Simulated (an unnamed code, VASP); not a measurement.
**One calculation of AlGa3N4, two programs**

INCAR

```
PREC     = Accurate       # precision mode
ENCUT    = 520            # plane-wave cutoff, eV
EDIFF    = 1E-6           # SCF threshold, eV
ISMEAR   = 0              # smearing method
SIGMA    = 0.05           # smearing width, eV
LREAL    = False          # projectors in reciprocal space
LASPH    = True           # aspherical terms in the spheres
NELM     = 60             # most SCF steps
ALGO     = Normal         # electronic algorithm
ISIF     = 2              # what is computed and relaxed
LWAVE    = False          # write WAVECAR
LCHARG   = True           # write CHGCAR
GGA      = PS             # functional
LELF     = True           # ELF
LVHAR    = True         
NBANDS   = 41             # bands
```

Contents of KPOINTS:

```
Automatic mesh
0
Gamma
  6 6 6
```

POSCAR

```
AlGa3N4
1.0
    4.4676279261      0.0000000000      0.0000000000
    0.0000000000      4.4676279261      0.0000000000
    0.0000000000      0.0000000000      4.4676279261
Al Ga N
1 3 4
Direct
    0.0000000000      0.0000000000      0.0000000000
    0.5138489248      0.4861510752      0.0000000000
    0.5138489248     -0.0138489248      0.5000000000
    0.0138489248      0.4861510752      0.5000000000
    0.7550309220      0.7550309220      0.2449690780
    0.7550309220      0.2449690780      0.7550309220
    0.2449690780      0.7550309220      0.7550309220
    0.2449690780      0.2449690780      0.2449690780
```

Input for the unnamed code:

```yaml
crystal:
  lattice:
    - [4.4676279261, 0.0, 0.0]
    - [0.0, 4.4676279261, 0.0]
    - [0.0, 0.0, 4.4676279261]
  atoms:
    - { symbol: Al, position: [0.0, 0.0, 0.0] }
    - { symbol: Ga, position: [0.5138489248, 0.4861510752, 0.0] }
    - { symbol: Ga, position: [0.5138489248, -0.0138489248, 0.5] }
    - { symbol: Ga, position: [0.0138489248, 0.4861510752, 0.5] }
    - { symbol: "N", position: [0.755030922, 0.755030922, 0.244969078] }
    - { symbol: "N", position: [0.755030922, 0.244969078, 0.755030922] }
    - { symbol: "N", position: [0.244969078, 0.755030922, 0.755030922] }
    - { symbol: "N", position: [0.244969078, 0.244969078, 0.244969078] }
basis:
  ecutwfc: 420
kpoints:
  mp_grid: { grid: [6, 6, 6] }
hamiltonian:
  xc: pbesol
scf:
  occupations: { method: gaussian, width: 0.05 }
output:
  forces: true
  stress: true
  eigenvalues: true
```

Change from the starting cell: all Ga atoms moved +0.087 Å, as atom 2 along Cartesian [1 -1 0].

Alike in both runs: task single point; functional PBEsol; k mesh 6 × 6 × 6; occupations gaussian, width 0.05 eV; no spin polarisation.

|  | VASP | unnamed code |
| --- | --- | --- |
| version | VASP 6.6.1 | unnamed code |
| potentials or method | VASP PAW PBE potentials, release 64 (Al, Ga_d, N) | scalar-relativistic, plane waves, PAW |
| plane-wave cutoff (eV) | 520 | 420 |
| valence electrons in the cell | 62 | 62 |

```csv
,VASP,unnamed code,unnamed code less VASP
gap on the k mesh at the Fermi level (eV),2.14,2.12,-0.018
least direct gap on the mesh (eV),2.14,2.12,-0.018
pressure (GPa),0.4,0.6,+0.19
"traceless stress, the component that is largest in VASP (GPa)",-2.85,-2.93,-0.075
rms of the force components (eV/Å),0.585,0.592,+0.0071
```

VASP's potentials were made for PBE, not for PBEsol. Atom by atom the forces differ by 0.009 eV/Å (rms over components).

Time and hardware:

|  | unnamed code | VASP |
| --- | --- | --- |
| wall time | 22 s | not given |
| run on | 2 threads | 1 core |
| processor | Intel Xeon at 2.5 GHz (Skylake/Cascade Lake) | Intel Xeon Platinum 8488C (Sapphire Rapids) |
| launch command | `dft run input.yaml --threads 2 --pin off --max-ram 5120MiB --backend cpu --events-out ev --progress --plain --runs-dir out` | `mpirun -np 1 vasp_std > vasp.out` |

Each run was timed once on a shared host, so it is rough. A time includes anything else that the run computed. The unnamed code was a development build.
